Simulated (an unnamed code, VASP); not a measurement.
# Two plane-wave programs on C

The input INCAR:

```
SYSTEM = C
  ALGO = Normal
  EDIFF = 1E-6
  ENCUT = 910
  GGA_COMPAT = .FALSE.
  ISIF = 2
  ISMEAR = 0
  LASPH = .TRUE.
  LCHARG = .FALSE.
  LREAL = .FALSE.
  LWAVE = .FALSE.
  NBANDS = 11
  NELM = 120
  PREC = Accurate
  SIGMA = 0.05
```

KPOINTS

```
k-points
0
G
  12 12 12
  0 0 0
```

Contents of POSCAR:

```
C
1.0
    0.0000000000      1.7229125689      1.9437899602
    1.7229125689      0.0000000000      1.9437899602
    1.7229125689      1.7229125689      0.0000000000
C
2
Direct
    0.5000000000      0.5000000000      0.5000000000
    0.7500000000      0.7500000000      0.7500000000
```

Input for the unnamed code:

```yaml
crystal:
  lattice:
    - [0.0, 1.7229125689, 1.9437899602]
    - [1.7229125689, 0.0, 1.9437899602]
    - [1.7229125689, 1.7229125689, 0.0]
  atoms:
    - { symbol: C, position: [0.5, 0.5, 0.5] }
    - { symbol: C, position: [0.75, 0.75, 0.75] }
basis:
  ecutwfc: 520.0
kpoints:
  mp_grid: { grid: [12, 12, 12] }
hamiltonian:
  xc: lda
  pseudopotentials: { kind: paw, paw: { folder: soft_1 } }
scf:
  occupations: { method: gaussian, width: 0.05 }
output:
  forces: true
  stress: true
  eigenvalues: true
  write_density: true
  write_potential: true
  elf: true
  volumetric_format: npy
```

Alike in both runs: task single point; functional LDA; k mesh 12 × 12 × 12; occupations gaussian, width 0.05 eV; no spin polarisation.

```csv
,VASP,unnamed code
version,VASP 6.6.1,unnamed code
potentials or method,"VASP PAW LDA potentials, release 64 (C_h), cutoff 910 eV","scalar-relativistic, plane waves, PAW"
valence electrons in the cell,8,8
```

VASP gave:

```
gap on the k mesh at the Fermi level (eV) : 2.60
least direct gap on the mesh (eV)         : 4.46
```

Problem. Which values does the unnamed code return?

Solution. gap on the k mesh at the Fermi level (eV): 2.61; least direct gap on the mesh (eV): 4.46.

LDA's correlation is that of Perdew and Zunger in VASP and of Perdew and Wang (1992) in the unnamed code.

Noted on VASP's run: the cutoff is short for stress, so the pressure is rough.

Time and hardware:

- unnamed code: 1.7 s of wall time on 1 thread of an Arm Neoverse V2, started by `dft run input.yaml --threads 1 --pin off --max-ram 2048MiB --backend cpu --events-out ev --progress --plain --runs-dir out`.

Each time is that of a single run on a shared host, so it is rough. A run may also have computed things that aren't shown. The unnamed code was a development build.
